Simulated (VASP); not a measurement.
# SnTe in VASP: notebook

Runs on SnTe. Level: PBEsol. Tasks: single point.

All numbers are computed with VASP 6.6.1; they aren't measurements. Logs are shortened: lines on timing, memory, paths and dates and some standing lists are left out, and cuts for length are marked.

### 1 The cell of the first run

It takes space group Fm-3m (No. 225, cubic). Conventional cell: a = 5.808 Å, b = 5.808 Å, c = 5.808 Å, α = 90.00°, β = 90.00°, γ = 90.00°. Within 3.8 Å of Sn (site symmetry m-3m) lie 6 Te at 2.90 Å. Te (site symmetry m-3m) has 6 Sn at 2.90 Å within 3.8 Å.

### 2 Single point, PBEsol (strain -0.080 along x and y, -0.080 along z)

The input, INCAR:

```
SYSTEM = SnTe
ALGO = Normal
EDIFF = 1E-6
ENCUT = 500
GGA = PS
GGA_COMPAT = .FALSE.
ISIF = 2
ISMEAR = 0
LASPH = .TRUE.
LCHARG = .FALSE.
LREAL = .FALSE.
LWAVE = .FALSE.
NBANDS = 17
NELM = 120
PREC = Accurate
SIGMA = 0.03
```

The input, KPOINTS:

```
k-points
0
G
  10 10 10
  0 0 0
```

The input, POSCAR:

```
SnTe
1.0
    0.0000000000      2.9039800000      2.9039800000
    2.9039800000      0.0000000000      2.9039800000
    2.9039800000      2.9039800000      0.0000000000
Sn Te
1 1
Direct
    0.0000000000      0.0000000000      0.0000000000
    0.5000000000      0.5000000000      0.5000000000
```

Potentials or basis: VASP PAW PBE potentials, release 64 (Sn_d, Te).

Started as:

```
cat potpaw_PBE.64/Sn_d/POTCAR potpaw_PBE.64/Te/POTCAR > POTCAR
mpirun -np 1 vasp_std > vasp.out
```

OUTCAR:

```text
SYSTEM = SnTe
   EDIFF = 1E-6
   ENCUT = 500
   GGA = PS
   ISIF = 2
   ISMEAR = 0
   LASPH = .TRUE.
   LREAL = .FALSE.
   NELM = 120
   PREC = Accurate

 ion  position               nearest neighbor table
   1  0.000  0.000  0.000-   2 2.90   2 2.90   2 2.90   2 2.90   2 2.90   2 2.90
   2  0.500  0.500  0.500-   1 2.90   1 2.90   1 2.90   1 2.90   1 2.90   1 2.90

  LATTYP: Found a face centered cubic cell.
 ALAT       =     5.8079600000

  Lattice vectors:

 A1 = (   0.0000000000,   2.9039800000,   2.9039800000)
 A2 = (   2.9039800000,   0.0000000000,   2.9039800000)
 A3 = (   2.9039800000,   2.9039800000,   0.0000000000)

Analysis of symmetry for initial positions (statically):
=====================================================================
 Subroutine PRICEL returns:
 Original cell was already a primitive cell.

 Routine SETGRP: Setting up the symmetry group for a
 face centered cubic supercell.

 Subroutine GETGRP returns: Found 48 space group operations
 (whereof 48 operations were pure point group operations)
 out of a pool of 48 trial point group operations.

The static configuration has the point symmetry O_h .

Analysis of symmetry for dynamics (positions and initial velocities):
=====================================================================
 Subroutine PRICEL returns:
 Original cell was already a primitive cell.

 Routine SETGRP: Setting up the symmetry group for a
 face centered cubic supercell.

 Subroutine GETGRP returns: Found 48 space group operations
 (whereof 48 operations were pure point group operations)
 out of a pool of 48 trial point group operations.

The dynamic configuration has the point symmetry O_h .

 Subroutine INISYM returns: Found 48 space group operations
 (whereof 48 operations are pure point group operations),
 and found     1 'primitive' translations

----------------------------------------------------------------------------------------

                                     Primitive cell

  volume of cell :      48.9791

  direct lattice vectors                    reciprocal lattice vectors
     0.000000000  2.903980000  2.903980000    -0.172177494  0.172177494  0.172177494
     2.903980000  0.000000000  2.903980000     0.172177494 -0.172177494  0.172177494
     2.903980000  2.903980000  0.000000000     0.172177494  0.172177494 -0.172177494

  length of vectors
     4.106847901  4.106847901  4.106847901     0.298220168  0.298220168  0.298220168

  position of ions in fractional coordinates (direct lattice)
     0.000000000  0.000000000  0.000000000
     0.500000000  0.500000000  0.500000000

  ion indices of the primitive-cell ions
   primitive index   ion index
                 1           1
                 2           2

----------------------------------------------------------------------------------------

 KPOINTS: k-points

Automatic generation of k-mesh.
 Grid dimensions read from file:
 generate k-points for:   10   10   10

 Generating k-lattice:

  Cartesian coordinates                     Fractional coordinates (reciprocal lattice)
    -0.017217749  0.017217749  0.017217749     0.100000000  0.000000000  0.000000000
     0.017217749 -0.017217749  0.017217749     0.000000000  0.100000000  0.000000000
     0.017217749  0.017217749 -0.017217749     0.000000000  0.000000000  0.100000000

  Length of vectors
     0.029822017  0.029822017  0.029822017

  Shift w.r.t. Gamma in fractional coordinates (k-lattice)
     0.000000000  0.000000000  0.000000000

 Subroutine IBZKPT returns following result:
 ===========================================

 Found     47 irreducible k-points:

 Following reciprocal coordinates:
            Coordinates               Weight
  0.000000  0.000000  0.000000      1.000000
  0.100000  0.000000  0.000000      8.000000
  0.200000  0.000000  0.000000      8.000000
  0.300000  0.000000  0.000000      8.000000
  0.400000  0.000000  0.000000      8.000000
  0.500000  0.000000  0.000000      4.000000
[... 16 lines left out ...]
  0.300000  0.300000  0.000000      6.000000
  0.400000  0.300000  0.000000     24.000000
 [... further k-points ...]
   k-points           NKPTS =     47   k-points in BZ     NKDIM =     47   number of bands    NBANDS=     17
   number of dos      NEDOS =    301   number of ions     NIONS =      2
   total plane-waves  NPLWV =  27000
   dimension x,y,z NGX =    30 NGY =   30 NGZ =   30
   dimension x,y,z NGXF=    60 NGYF=   60 NGZF=   60
   ions per type =               1   1
   NGX,Y,Z   is equivalent  to a cutoff of  12.14, 12.14, 12.14 a.u.
   NGXF,Y,Z  is equivalent  to a cutoff of  24.29, 24.29, 24.29 a.u.
 SYSTEM =  SnTe
   PREC   = accura    normal or accurate (medium, high low for compatibility)
   ISTART =      0    job   : 0-new  1-cont  2-samecut
   ICHARG =      2    charge: 1-file 2-atom 10-const
   ISPIN  =      1    spin polarized calculation?
   LNONCOLLINEAR =      F non collinear calculations
   LSORBIT =      F    spin-orbit coupling
   LASPH  =      T    aspherical Exc in radial PAW
   ENCUT  =  500.0 eV  36.75 Ry    6.06 a.u.   7.49  7.49  7.49*2*pi/ulx,y,z
   NELM   =    120;   NELMIN=  2; NELMDL= -5     # of ELM steps
   EDIFF  = 0.1E-05   stopping-criterion for ELM
   LREAL  =      F    real-space projection
   EDIFFG = 0.1E-04   stopping-criterion for IOM
   NSW    =      0    number of steps for IOM
   IBRION =     -1    ionic relax: 0-MD 1-quasi-New 2-CG
   NFREE  =      0    steps in history (QN), initial steepest desc. (CG)
   ISIF   =      2    stress and relaxation
   ISYM   =      2    0-nonsym 1-usesym 2-fastsym
   POTIM  = 0.5000    time-step for ionic-motion
   TEBEG  =    0.0;   TEEND  =   0.0 temperature during run
   PSTRESS=    0.0 pullay stress
   NELECT =      20.0000    total number of electrons
   NUPDOWN=      -1.0000    fix difference up-down
   EMIN   =  10.00;   EMAX   =-10.00  energy-range for DOS
   EFERMI =   0.00;   METHOD = LEGACY
   ISMEAR =     0;   SIGMA  =   0.03  broadening in eV -4-tet -1-fermi 0-gaus
   EFERMI_NEDOS =   21; number of points for ismear=-14 and -15
   IALGO  =     38    algorithm
   IMIX   =      4    mixing-type and parameters
     AMIX     =   0.40;   BMIX     =  1.00
     AMIX_MAG =   1.60;   BMIX_MAG =  1.00
  volume/ion in A,a.u.               =      24.49       165.26
  Fermi-wavevector in a.u.,A,eV,Ry     =   1.214548  2.295162 20.070306  1.475126
  Thomas-Fermi vector in A             =   2.349964
   LORBIT       =      0    0 simple, 1 ext, 2 COOP (PROOUT), +10 PAW based schemes
   GGA     = PS    functional components
   LHFCALC =     F    Hartree Fock is set to
   AEXX    =    0.0000 exact exchange contribution
   IVDW    =     0    specifies the selected vdW correction
   LEPSILON=     F    determine dielectric tensor
   LRPA    =     F    only Hartree local field effects (RPA)
 non-spin polarized calculation
 Gauss-broadening in eV      SIGMA  =   0.03
  energy-cutoff  :      500.00
  volume of cell :       48.98
 maximum number of plane-waves:      1266
 NGX is ok and might be reduce to    30

 number of electron      20.0000000 magnetization

 Free energy of the ion-electron system (eV)
  ---------------------------------------------------
  ext. energy  EPLUGINS =         0.00000000
  ---------------------------------------------------
  free energy    TOTEN  =        -7.69863929 eV

  energy without entropy =       -7.69825409  energy(sigma->0) =       -7.69844669

 E-fermi :  10.2347     XC(G=0): -10.7813

 val. band max:       10.2252112699   @ k =  -0.2000   0.1000   0.0000
 cond. band min:      10.3672403846   @ k =  -0.4000   0.2000   0.1000
 fundamental gap:      0.1420291146
 Fermi energy:        10.2347090458

 k-point     1 :       0.0000    0.0000    0.0000
  band No.  band energies     occupation
      1     -11.7974      2.00000
      2     -11.7974      2.00000
      3     -11.7707      2.00000
      4     -11.7707      2.00000
      5     -11.7707      2.00000
      6      -4.6800      2.00000
[... 9 lines left out ...]
     16      14.4996      0.00000
     17      16.1455      0.00000

 k-point     2 :       0.1000    0.0000    0.0000
  band No.  band energies     occupation
      1     -11.7989      2.00000
      2     -11.7989      2.00000
      3     -11.7704      2.00000
      4     -11.7691      2.00000
      5     -11.7691      2.00000
      6      -4.5617      2.00000
[... 9 lines left out ...]
     16      14.7724      0.00000
     17      17.1712      0.00000

 k-point     3 :       0.2000    0.0000    0.0000
  band No.  band energies     occupation
      1     -11.8035      2.00000
      2     -11.8035      2.00000
      3     -11.7699      2.00000
      4     -11.7645      2.00000
      5     -11.7645      2.00000
      6      -4.2141      2.00000
[... 9 lines left out ...]
     16      15.4698      0.00000
     17      19.2489      0.00000

 k-point     4 :       0.3000    0.0000    0.0000
  band No.  band energies     occupation
      1     -11.8095      2.00000
      2     -11.8095      2.00000
      3     -11.7694      2.00000
      4     -11.7583      2.00000
      5     -11.7583      2.00000
      6      -3.6680      2.00000
[... 9 lines left out ...]
     16      16.5595      0.00000
     17      21.8645      0.00000
[... 343 lines left out ...]
      1     -11.8126      2.00000
      2     -11.8097      2.00000
      3     -11.7673      2.00000
      4     -11.7593      2.00000
      5     -11.7567      2.00000
      6      -3.4805      2.00000
[... 9 lines left out ...]
     16      18.9096      0.00000
     17      19.3117      0.00000

 k-point    23 :       0.3000    0.3000    0.0000
  band No.  band energies     occupation
      1     -11.8387      2.00000
      2     -11.7885      2.00000
      3     -11.7790      2.00000
      4     -11.7506      2.00000
      5     -11.7506      2.00000
      6      -3.3174      2.00000
[... 9 lines left out ...]
     16      19.1340      0.00000
     17      19.1340      0.00000

 k-point    24 :       0.4000    0.3000    0.0000
  band No.  band energies     occupation
      1     -11.8464      2.00000
      2     -11.7893      2.00000
      3     -11.7790      2.00000
      4     -11.7471      2.00000
      5     -11.7460      2.00000
      6      -2.8358      2.00000
[... 9 lines left out ...]
     16      20.0320      0.00000
     17      20.3868      0.00000

 [... further k-points ...]
[... 5 lines left out ...]
  --------------------------------------------------------------------------------------
  -------------------------------------------------------------------------------------
  Total        5.8244765      5.8244765      5.8244765     -0.0000000     -0.0000000      0.0000000
  in kB      190.5270395    190.5270395    190.5270395     -0.0000000     -0.0000000      0.0000000
  external PRESSURE =     190.5270395 kB  Pullay stress =       0.0000000 kB

 VOLUME and BASIS-vectors are now :
 -----------------------------------------------------------------------------
  energy-cutoff  :      500.00
  volume of cell :       48.98
      direct lattice vectors                 reciprocal lattice vectors
     0.000000000  2.903980000  2.903980000    -0.172177494  0.172177494  0.172177494
     2.903980000  0.000000000  2.903980000     0.172177494 -0.172177494  0.172177494
     2.903980000  2.903980000  0.000000000     0.172177494  0.172177494 -0.172177494

 POSITION                                       TOTAL-FORCE (eV/Angst)
 -----------------------------------------------------------------------------------
      0.00000      0.00000      0.00000        -0.000000      0.000000     -0.000000
      2.90398      2.90398      2.90398         0.000000     -0.000000      0.000000
 -----------------------------------------------------------------------------------
    total drift:                               -0.000000      0.000000      0.000000

  FREE ENERGIE OF THE ION-ELECTRON SYSTEM (eV)
  ---------------------------------------------------
  free  energy   TOTEN  =        -7.6986392896 eV

  energy  without entropy=       -7.6982540939  energy(sigma->0) =       -7.69844669
```

Run time: 24 s. Hardware: 1 thread of Intel Xeon 8481C, shared host; peak memory 0.19 GiB.

What came out:

* Free energy: -7.6986 eV
* Pressure: 19.1 GPa
* Band gap on the k mesh: zero (bands 10 and 11 overlap by 0.09 eV)

Levels at points of the mesh, in eV from the Fermi level:
```tsv
k point	band 6	band 7	band 8	band 9	band 10	band 11	band 12	band 13	band 14	band 15
(0.00, 0.00, 0.00)	-14.91	-3.48	-2.83	-2.83	-2.83	3.85	3.85	3.85	4.26	4.26
(0.50, 0.00, 0.00)	-12.91	-9.95	-2.39	-2.39	-0.21	-0.10	-0.10	0.76	8.48	9.10
(0.50, 0.50, 0.00)	-12.28	-7.53	-6.72	-5.06	-5.06	1.06	6.24	6.24	8.40	9.84
```

Caveat: the cell differs from its parent crystal (strain -0.080 along x and y, -0.080 along z); the cell stands under pressure; semilocal functionals underestimate gaps, and a narrow one can read as zero; the PAW data sets were made with another functional, which shifts forces and pressure a little; spin-orbit coupling is left out, which moves the levels of the heavy elements.

### 3 Single point, PBEsol (strain -0.080 along x and y, -0.040 along z)

The input, INCAR:

```
SYSTEM = SnTe
PREC = Accurate ; ENCUT = 500
EDIFF = 1E-6 ; ISMEAR = 0
SIGMA = 0.03 ; LREAL = .False.
LASPH = .True. ; NELM = 120
ALGO = Normal ; ISIF = 2
LWAVE = .False. ; LCHARG = .False.
GGA = PS ; NBANDS = 17
GGA_COMPAT = .False.
```

The input, KPOINTS:

```
Automatic mesh
0
Gamma
  10 10 10
  0 0 0
```

The input, POSCAR:

```
SnTe
1.0
    0.0000000000      2.9039800000      3.0302400000
    2.9039800000      0.0000000000      3.0302400000
    2.9039800000      2.9039800000      0.0000000000
Sn Te
1 1
Direct
    0.0000000000      0.0000000000      0.0000000000
    0.5000000000      0.5000000000      0.5000000000
```

Potentials or basis: VASP PAW PBE potentials, release 64 (Sn_d, Te).

Started as:

```
cat potpaw_PBE.64/Sn_d/POTCAR potpaw_PBE.64/Te/POTCAR > POTCAR
mpirun -np 1 vasp_std > vasp.out
```

Run time: 45 s. Hardware: 1 thread of Intel Xeon 8481C, shared host; peak memory 0.24 GiB.

The run converged. Its results:

```
Free energy            : -7.8766 eV
Pressure               : 14.5 GPa
Band gap on the k mesh : zero (bands 10 and 11 overlap by 0.32 eV)
```

Stress tensor (GPa, compression positive):
```
17.75  0.00  0.00
 0.00 17.75  0.00
 0.00  0.00  8.00
```

Levels at points of the mesh, in eV from the Fermi level:
| k point | band 6 | band 7 | band 8 | band 9 | band 10 | band 11 | band 12 | band 13 | band 14 | band 15 |
| --- | --- | --- | --- | --- | --- | --- | --- | --- | --- | --- |
| (0.00, 0.00, 0.00) | -14.61 | -3.81 | -2.97 | -2.97 | -2.44 | 2.87 | 4.04 | 4.10 | 4.10 | 4.38 |
| (0.50, 0.00, 0.00) | -12.74 | -9.74 | -2.49 | -2.29 | -0.48 | 0.00 | 0.03 | 0.59 | 8.21 | 8.82 |
| (0.50, 0.50, 0.00) | -12.44 | -7.21 | -6.46 | -4.81 | -4.81 | 1.26 | 6.04 | 6.04 | 7.49 | 9.64 |
| (0.50, 0.00, 0.50) | -12.06 | -7.29 | -6.90 | -5.23 | -4.67 | 1.13 | 5.17 | 6.55 | 8.13 | 9.45 |

Caveat: the cell differs from its parent crystal (strain -0.080 along x and y, -0.040 along z); the stress differs along the axes, from 8 to 18 GPa; semilocal functionals underestimate gaps, and a narrow one can read as zero; the PAW data sets were made with another functional, which shifts forces and pressure a little; spin-orbit coupling is left out, which moves the levels of the heavy elements.

The gap in the log of VASP goes by the Fermi energy; the results here count the filled bands.